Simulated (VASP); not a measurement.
# TaC3 in VASP: further runs

TaC3 is run at these levels: PBE; tasks: single point.

Program: VASP 6.6.1. These are calculated values, not measurements. Logs are shortened: lines on timing, memory, paths and dates and some standing lists are left out, and cuts for length are marked.

## (1) The cell of the first run

The typed cell holds 4 atoms: a = 3.245 Å, b = 2.783 Å, c = 4.525 Å, α = 89.99°, β = 110.81°, γ = 90.00°.

The cell was generated, and may not be a known phase.

## (2) Single point, PBE

INCAR reads:

```
PREC = Accurate
ENCUT = 520
EDIFF = 1E-6
ISMEAR = 0
SIGMA = 0.1
LREAL = F
LASPH = T
NELM = 60
ALGO = Normal
ISIF = 2
LWAVE = F
LCHARG = T
GGA = PE
LELF = T
LVHAR = T
NBANDS = 20
```

KPOINTS reads:

```
Automatic mesh
0
Gamma
  6 4 4
```

POSCAR reads:

```
TaC3
1.0
    3.1511780102      0.3307222175     -0.6986318428
   -0.3054294926      2.7656572954     -0.0675909130
   -0.6665036723      0.0362008971      4.4757963116
Ta C
1 3
Direct
    0.0815220740      0.7409020448      0.4674507871
    0.5513492178      0.2409410420      0.4052830063
    0.8154392324      0.7409258251      0.9354721625
    0.7341145657      0.2409317837      0.7715418428
```

Potentials or basis: VASP PAW PBE potentials, release 64 (Ta_pv, C).

Run with:

```console
> cat potpaw_PBE.64/Ta_pv/POTCAR potpaw_PBE.64/C/POTCAR > POTCAR
> mpirun -np 1 vasp_std > vasp.out
```

OUTCAR:

```text
PREC = Accurate
   ENCUT = 520
   EDIFF = 1E-6
   ISMEAR = 0
   LREAL = F
   LASPH = T
   NELM = 60
   ISIF = 2
   GGA = PE

 ion  position               nearest neighbor table
   1  0.082  0.741  0.467-   2 2.15   2 2.15   2 2.16   2 2.16   3 2.25   4 2.49   4 2.49   4 2.50
                             4 2.50   3 2.56   3 2.56
   2  0.551  0.241  0.405-   4 1.55   1 2.15   1 2.15   1 2.16   1 2.16
   3  0.815  0.741  0.935-   4 1.55   4 1.55   1 2.25   1 2.56   1 2.56
   4  0.734  0.241  0.772-   2 1.55   3 1.55   3 1.55   1 2.49   1 2.49   1 2.50   1 2.50

  LATTYP: Found a triclinic cell.
 ALAT       =     4.5252944957
 B/A-ratio  =     1.0023636222
 C/A-ratio  =     0.6150521904
 COS(alpha) =     0.0000466354
 COS(beta)  =     0.0000925744
 COS(gamma) =     0.7435711643

  Lattice vectors:

 A1 = (  -0.6665036723,   0.0362008971,   4.4757963116)
 A2 = (   2.4846743379,   0.3669231146,   3.7771644688)
 A3 = (  -0.3054294926,   2.7656572954,  -0.0675909130)

Analysis of symmetry for initial positions (statically):
=====================================================================
 Subroutine PRICEL returns:
 Original cell was already a primitive cell.

 Routine SETGRP: Setting up the symmetry group for a
 triclinic supercell.

 Subroutine GETGRP returns: Found  1 space group operations
 (whereof  1 operations were pure point group operations)
 out of a pool of  2 trial point group operations.

The static configuration has the point symmetry C_1 .

Analysis of symmetry for dynamics (positions and initial velocities):
=====================================================================
 Subroutine PRICEL returns:
 Original cell was already a primitive cell.

 Routine SETGRP: Setting up the symmetry group for a
 triclinic supercell.

 Subroutine GETGRP returns: Found  1 space group operations
 (whereof  1 operations were pure point group operations)
 out of a pool of  2 trial point group operations.

The dynamic configuration has the point symmetry C_1 .

 Subroutine INISYM returns: Found  1 space group operations
 (whereof  1 operations are pure point group operations),
 and found     1 'primitive' translations

----------------------------------------------------------------------------------------

                                     Primitive cell

  volume of cell :      38.2016

  direct lattice vectors                    reciprocal lattice vectors
     3.151178010  0.330722218 -0.698631843     0.324095828  0.036964194  0.047963068
    -0.305429493  2.765657295 -0.067590913    -0.039410340  0.357011361 -0.008756267
    -0.666503672  0.036200897  4.475796312     0.049993313  0.011161162  0.230778304

  length of vectors
     3.244593424  2.783292292  4.525294496     0.329704281  0.359286737  0.236394857

  position of ions in fractional coordinates (direct lattice)
     0.081522074  0.740902045  0.467450787
     0.551349218  0.240941042  0.405283006
     0.815439232  0.740925825  0.935472162
     0.734114566  0.240931784  0.771541843

  ion indices of the primitive-cell ions
   primitive index   ion index
                 1           1
                 2           2
                 3           3
                 4           4

----------------------------------------------------------------------------------------

 KPOINTS: Automatic mesh

Automatic generation of k-mesh.
 Grid dimensions read from file:
 generate k-points for:    6    4    4

 Generating k-lattice:

  Cartesian coordinates                     Fractional coordinates (reciprocal lattice)
     0.054015971  0.006160699  0.007993845     0.166666667  0.000000000 -0.000000000
    -0.009852585  0.089252840 -0.002189067    -0.000000000  0.250000000 -0.000000000
     0.012498328  0.002790290  0.057694576    -0.000000000 -0.000000000  0.250000000

  Length of vectors
     0.054950714  0.089821684  0.059098714

  Shift w.r.t. Gamma in fractional coordinates (k-lattice)
     0.000000000  0.000000000  0.000000000

 -----------------------------------------------------------------------------
|                                                                             |
|           W    W    AA    RRRRR   N    N  II  N    N   GGGG   !!!           |
|           W    W   A  A   R    R  NN   N  II  NN   N  G    G  !!!           |
|           W    W  A    A  R    R  N N  N  II  N N  N  G       !!!           |
|           W WW W  AAAAAA  RRRRR   N  N N  II  N  N N  G  GGG   !            |
|           WW  WW  A    A  R   R   N   NN  II  N   NN  G    G                |
|           W    W  A    A  R    R  N    N  II  N    N   GGGG   !!!           |
|                                                                             |
|     Your reciprocal lattice and k-lattice belong to different lattice       |
|     classes:                                                                |
|                                                                             |
|        The reciprocal lattice is simple monoclinic,                         |
|        whereas your k-lattice is triclinic.                                 |
|                                                                             |
|     Results are often still useful ...                                      |
|                                                                             |
 -----------------------------------------------------------------------------

 Subroutine IBZKPT returns following result:
 ===========================================

 Found     52 irreducible k-points:

 Following reciprocal coordinates:
            Coordinates               Weight
  0.000000  0.000000  0.000000      1.000000
  0.166667 -0.000000 -0.000000      2.000000
  0.333333 -0.000000  0.000000      2.000000
  0.500000  0.000000  0.000000      1.000000
 -0.000000  0.250000 -0.000000      2.000000
  0.166667  0.250000 -0.000000      2.000000
[... 16 lines left out ...]
  0.166667  0.250000  0.250000      2.000000
 -0.166667  0.250000 -0.250000      2.000000
 [... further k-points ...]
   k-points           NKPTS =     52   k-points in BZ     NKDIM =     52   number of bands    NBANDS=     20
   number of dos      NEDOS =    301   number of ions     NIONS =      4
   total plane-waves  NPLWV =  20736
   dimension x,y,z NGX =    24 NGY =   24 NGZ =   36
   dimension x,y,z NGXF=    48 NGYF=   48 NGZF=   72
   ions per type =               1   3
   NGX,Y,Z   is equivalent  to a cutoff of  12.30, 14.34, 13.23 a.u.
   NGXF,Y,Z  is equivalent  to a cutoff of  24.59, 28.67, 26.45 a.u.
 SYSTEM =  unknown system
   PREC   = accura    normal or accurate (medium, high low for compatibility)
   ISTART =      0    job   : 0-new  1-cont  2-samecut
   ICHARG =      2    charge: 1-file 2-atom 10-const
   ISPIN  =      1    spin polarized calculation?
   LNONCOLLINEAR =      F non collinear calculations
   LSORBIT =      F    spin-orbit coupling
   LASPH  =      T    aspherical Exc in radial PAW
   ENCUT  =  520.0 eV  38.22 Ry    6.18 a.u.   6.03  5.18  8.41*2*pi/ulx,y,z
   NELM   =     60;   NELMIN=  2; NELMDL= -5     # of ELM steps
   EDIFF  = 0.1E-05   stopping-criterion for ELM
   LREAL  =      F    real-space projection
   EDIFFG = 0.1E-04   stopping-criterion for IOM
   NSW    =      0    number of steps for IOM
   IBRION =     -1    ionic relax: 0-MD 1-quasi-New 2-CG
   NFREE  =      0    steps in history (QN), initial steepest desc. (CG)
   ISIF   =      2    stress and relaxation
   ISYM   =      2    0-nonsym 1-usesym 2-fastsym
   POTIM  = 0.5000    time-step for ionic-motion
   TEBEG  =    0.0;   TEEND  =   0.0 temperature during run
   PSTRESS=    0.0 pullay stress
   NELECT =      23.0000    total number of electrons
   NUPDOWN=      -1.0000    fix difference up-down
   EMIN   =  10.00;   EMAX   =-10.00  energy-range for DOS
   EFERMI =   0.00;   METHOD = LEGACY
   ISMEAR =     0;   SIGMA  =   0.10  broadening in eV -4-tet -1-fermi 0-gaus
   EFERMI_NEDOS =   21; number of points for ismear=-14 and -15
   IALGO  =     38    algorithm
   IMIX   =      4    mixing-type and parameters
     AMIX     =   0.40;   BMIX     =  1.00
     AMIX_MAG =   1.60;   BMIX_MAG =  1.00
  volume/ion in A,a.u.               =       9.55        64.45
  Fermi-wavevector in a.u.,A,eV,Ry     =   1.382368  2.612297 25.999944  1.910942
  Thomas-Fermi vector in A             =   2.507066
   LORBIT       =      0    0 simple, 1 ext, 2 COOP (PROOUT), +10 PAW based schemes
   GGA     = PE    functional components
   LHFCALC =     F    Hartree Fock is set to
   AEXX    =    0.0000 exact exchange contribution
   IVDW    =     0    specifies the selected vdW correction
   LEPSILON=     F    determine dielectric tensor
   LRPA    =     F    only Hartree local field effects (RPA)
 non-spin polarized calculation
 Gauss-broadening in eV      SIGMA  =   0.10
  energy-cutoff  :      520.00
  volume of cell :       38.20
 maximum number of plane-waves:      1042
   NGX = 13   NGY = 11   NGZ = 17

 number of electron      22.9999999 magnetization

 Free energy of the ion-electron system (eV)
  ---------------------------------------------------
  ext. energy  EPLUGINS =         0.00000000
  ---------------------------------------------------
  free energy    TOTEN  =       -36.80616971 eV

  energy without entropy =      -36.80090339  energy(sigma->0) =      -36.80353655

 E-fermi :   6.9996     XC(G=0): -12.3485

 val. band max:        6.9611468543   @ k =   0.3333   0.2500   0.0000
 cond. band min:       7.0046735671   @ k =  -0.0000   0.5000  -0.0000
 fundamental gap:      0.0435267128
 Fermi energy:         6.9995649939

 k-point     1 :       0.0000    0.0000    0.0000
  band No.  band energies     occupation
      1     -27.9951      2.00000
      2     -27.9656      2.00000
      3     -27.5585      2.00000
      4     -11.1928      2.00000
      5      -5.6280      2.00000
      6      -0.5048      2.00000
[... 12 lines left out ...]
     19      14.1560      0.00000
     20      17.1480      0.00000
[... 507 lines left out ...]
 k-point    24 :      -0.1667    0.2500   -0.2500
  band No.  band energies     occupation
      1     -28.1388      2.00000
      2     -28.0010      2.00000
      3     -27.9010      2.00000
      4      -9.7644      2.00000
      5      -5.3515      2.00000
      6      -2.4760      2.00000
[... 12 lines left out ...]
     19      15.1879      0.00000
     20      17.4745      0.00000

 [... further k-points ...]

------------------------ aborting loop because EDIFF is reached ----------------------------------------

  FORCE on cell =-STRESS in cart. coord.  units (eV):
  Direction    XX          YY          ZZ          XY          YZ          ZX
  --------------------------------------------------------------------------------------
  -------------------------------------------------------------------------------------
  Total        0.1955315      0.1843879      0.1252388      0.0026487     -0.0092379     -0.0465203
  in kB        8.2006111      7.7332466      5.2525285      0.1110856     -0.3874372     -1.9510665
  external PRESSURE =       7.0621287 kB  Pullay stress =       0.0000000 kB

 VOLUME and BASIS-vectors are now :
 -----------------------------------------------------------------------------
  energy-cutoff  :      520.00
  volume of cell :       38.20
      direct lattice vectors                 reciprocal lattice vectors
     3.151178010  0.330722218 -0.698631843     0.324095828  0.036964194  0.047963068
    -0.305429493  2.765657295 -0.067590913    -0.039410340  0.357011361 -0.008756267
    -0.666503672  0.036200897  4.475796312     0.049993313  0.011161162  0.230778304

 POSITION                                       TOTAL-FORCE (eV/Angst)
 -----------------------------------------------------------------------------------
     -0.28096      2.09296      1.98518         0.031472      0.003629     -0.017526
      1.39369      0.86338      1.41249        -0.039572     -0.005729     -0.033788
      1.71980      2.35270      3.56721         0.003907      0.000428      0.020992
      1.72550      0.93705      2.92410         0.004192      0.001672      0.030322
 -----------------------------------------------------------------------------------
    total drift:                                0.000105      0.000067      0.000209

  FREE ENERGIE OF THE ION-ELECTRON SYSTEM (eV)
  ---------------------------------------------------
  free  energy   TOTEN  =       -36.8061697117 eV

  energy  without entropy=      -36.8009033932  energy(sigma->0) =      -36.80353655
```

Run time: 46 s. Hardware: 1 thread of Intel Xeon Platinum 8259CL at 2.50GHz (Skylake/Cascade Lake), shared host; peak memory 0.17 GiB.

What came out:

| Quantity | Value |
| --- | --- |
| Free energy | -36.8062 eV |
| Pressure | 0.7 GPa |
| Largest force | 0.052 eV/Å |
| Band gap on the k mesh | zero (an odd number of electrons rules out a gap without spin polarisation) |

Forces in eV/Å, atoms in the order of the input:
```
Ta   0.031  0.004 -0.018
C   -0.040 -0.006 -0.034
C    0.004  0.000  0.021
C    0.004  0.002  0.030
```

Caveat: the k points lie up to 0.56 Å⁻¹ apart, too coarse for converged energies and pressures of a metal; spin-orbit coupling is left out, which moves the levels of the heavy elements; an odd number of electrons without spin polarisation forces a metal; a magnetic or distorted state may lie lower.

## (3) Single point, PBE

This run uses another cell than the first one, of 9.59 Å³/atom.

INCAR reads:

```
PREC = Accurate ; ENCUT = 520
EDIFF = 1E-7 ; ISMEAR = 0
SIGMA = 0.1 ; LREAL = False
LASPH = True ; NELM = 60
ALGO = Normal ; ISIF = 2
LWAVE = False ; LCHARG = False
GGA = PE ; NBANDS = 20
```

KPOINTS reads:

```
Automatic mesh
0
Gamma
  16 16 16
```

POSCAR reads:

```
TaC3
1.0
    2.7668239260      0.0000000000      0.0000000000
    0.0000000000      1.6400156898      4.2264382003
    0.0000000000     -1.6400156898      4.2264382003
Ta C
1 3
Direct
    0.0000000000      0.6142042330      0.6142042330
    0.5000000000      0.1446365611      0.1446365611
    0.0000000000      0.8799040528      0.8799040528
    0.5000000000      0.9625679758      0.9625679758
```

Potentials or basis: VASP PAW PBE potentials, release 64 (Ta_pv, C).

Run with:

```console
> cat potpaw_PBE.64/Ta_pv/POTCAR potpaw_PBE.64/C/POTCAR > POTCAR
> mpirun -np 1 vasp_std > vasp.out
```

Run time: 14 min. Hardware: 1 thread of Intel Xeon Platinum 8259CL at 2.50GHz (Skylake/Cascade Lake), shared host; peak memory 0.55 GiB.

The run converged. Its results:

| Quantity | Value |
| --- | --- |
| Free energy | -36.8782 eV |
| Pressure | 0.6 GPa |
| Largest force | 0.041 eV/Å |
| Band gap on the k mesh | zero (an odd number of electrons rules out a gap without spin polarisation) |

Forces on the atoms (eV/Å):
```
Ta   0.000  0.000  0.008
C    0.000  0.000  0.041
C    0.000  0.000 -0.020
C    0.000  0.000 -0.029
```

Stress tensor (GPa, compression positive):
```
0.72 0.00 0.00
0.00 0.77 0.00
0.00 0.00 0.41
```

Levels at points of the mesh, in eV from the Fermi level:
```
           k point  band 10  band 11  band 12  band 13  band 14  band 15
(0.00, 0.00, 0.00)    -1.87    -0.63     0.86     2.28     2.53     2.70
(0.50, 0.00, 0.00)    -3.47    -1.78    -0.11     1.59     4.58     4.69
(0.00, 0.50, 0.00)    -2.42    -2.12     1.06     2.60     2.93     3.43
(0.50, 0.50, 0.00)    -3.34    -2.44    -2.21     2.87     3.61     3.76
(0.00, 0.50, 0.50)    -3.69    -1.14     0.31     1.45     2.50     3.30
(0.50, 0.50, 0.50)    -3.37    -0.51     0.42     2.02     2.06     4.72
```

Caveat: spin-orbit coupling is left out, which moves the levels of the heavy elements; an odd number of electrons without spin polarisation forces a metal; a magnetic or distorted state may lie lower.

The gap in the log of VASP goes by the Fermi energy; the results here count the filled bands.